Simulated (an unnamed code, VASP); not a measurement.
## Na3Sb2: VASP beside the unnamed code

```
Na Sb
1.0
     4.56166    2.63368    4.26391
    -4.56166    2.63368    4.26391
     0.00000   -5.26736    4.26391
Na Sb
6 4
Direct
  0.07178 0.42822 0.75000
  0.75000 0.07178 0.42822
  0.42822 0.75000 0.07178
  0.92822 0.57178 0.25000
  0.25000 0.92822 0.57178
  0.57178 0.25000 0.92822
  0.86456 0.86456 0.86456
  0.63544 0.63544 0.63544
  0.13544 0.13544 0.13544
  0.36456 0.36456 0.36456
```

Alike in both runs: functional PBE; k mesh 6 × 6 × 6; occupations gaussian, width 0.1 eV; no spin polarisation.

The unnamed code relaxed the structure, and its values are those at the end. VASP's run is a single point on that final structure, the one shown.

|  | VASP | unnamed code |
| --- | --- | --- |
| version | VASP 6.6.1 | unnamed code |
| potentials or method | VASP PAW PBE potentials, release 64 (Na_pv, Sb) | scalar-relativistic, plane waves, PAW |
| plane-wave cutoff (eV) | 520 | 420 |
| valence electrons in the cell | 62 | 114 |

|  | VASP | unnamed code | unnamed code less VASP |
| --- | --- | --- | --- |
| gap on the k mesh at the Fermi level (eV) | none | none | - |
| pressure (GPa) | 0.0 | 0.0 | -0.02 |
| rms of the force components (eV/Å) | 0.008 | 0.000 | -0.0076 |

A gap of «none» marks a metal or a gap that the smearing closes. VASP's potentials hold 62 valence electrons a cell and the unnamed code's 114, so a difference there can come from the potentials and not from the codes.

Spin-orbit coupling is off throughout.

Run times:

- unnamed code: 209 s of wall time on 1 thread of an Arm Neoverse V1, started by `dft run input.yaml --threads 1 --pin off --max-ram 2560MiB --backend cpu --events-out ev --progress --plain --runs-dir out`.

Each time is that of a single run on a host shared with other jobs, which can slow it. The unnamed code's time covers its whole relaxation, of 5 steps. The unnamed code was a development build. These times show the scale of the cost.
